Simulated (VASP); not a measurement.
TiB:

```
Ti B
1.0
     2.78000    0.00000    0.00000
    -1.39000    2.40755    0.00000
     0.00000    0.00000    4.44800
Ti B
2 2
Direct
  0.00000 0.00000 0.00000
  0.00000 0.00000 0.50000
  0.33333 0.66667 0.25000
  0.66667 0.33333 0.75000
```

| Item | Value |
| --- | --- |
| Program | VASP 6.6.1 |
| Task | relaxation of cell and atoms |
| Functional | PBE |
| Potentials or basis | VASP PAW PBE potentials, release 64 (Ti_sv, B) |
| Cutoff | 500 eV |
| k mesh | 8 × 8 × 5 |
| Occupations | fermi-dirac, width 0.05 eV |
| Spin | no spin polarisation |

At the start: pressure 185.1 GPa; volume 7.44 Å³/atom.

Problem. Where does the relaxation end?

Solution. Over 11 steps the energy falls by 2093.9 meV/atom and the volume is 12.23 Å³/atom (+64.3 %); space group P6_3/mmc (No. 194, to 0.1 Å) before and after.

The path:
```tsv
step	energy change (eV)	largest force (eV/Å)	pressure (GPa)	volume (Å³)
1	0.0000	0.0000	185.08	29.77
2	-3.1796	0.0000	-32.03	84.02
3	-8.0867	0.0000	-6.06	51.58
4	-8.1097	0.0000	-3.30	50.53
5	-8.1142	0.0000	-1.53	49.91
6	-8.3259	0.0000	-1.11	49.47
7	-8.3468	0.0000	0.40	48.68
8	-8.3750	0.0000	-0.41	49.03
9	-8.3752	0.0000	-0.48	49.07
10	-8.3753	0.0000	0.38	48.81
11	-8.3755	0.0000	0.01	48.92
```

Final structure:
```cif
data_structure
_symmetry_space_group_name_H-M 'P 1'
_symmetry_Int_Tables_number 1
_cell_length_a 3.0990
_cell_length_b 3.0990
_cell_length_c 5.8822
_cell_angle_alpha 90.000
_cell_angle_beta 90.000
_cell_angle_gamma 120.000
_cell_volume 48.92
loop_
_atom_site_label
_atom_site_type_symbol
_atom_site_fract_x
_atom_site_fract_y
_atom_site_fract_z
_atom_site_occupancy
Ti1 Ti 0.00000 0.00000 0.00000 1
Ti2 Ti 0.00000 0.00000 0.50000 1
B1 B 0.33333 0.66667 0.25000 1
B2 B 0.66667 0.33333 0.75000 1
```

Caveat: the volume moved by over 15 % at a fixed basis, so the end points are rough.

The PBE cell relaxation behind this (4 atoms in its input) needed 3.2 min of wall time on one MPI rank of Intel Xeon 8481C. Launch command: `mpirun -np 1 vasp_std > vasp.out`. The host was shared with other jobs.
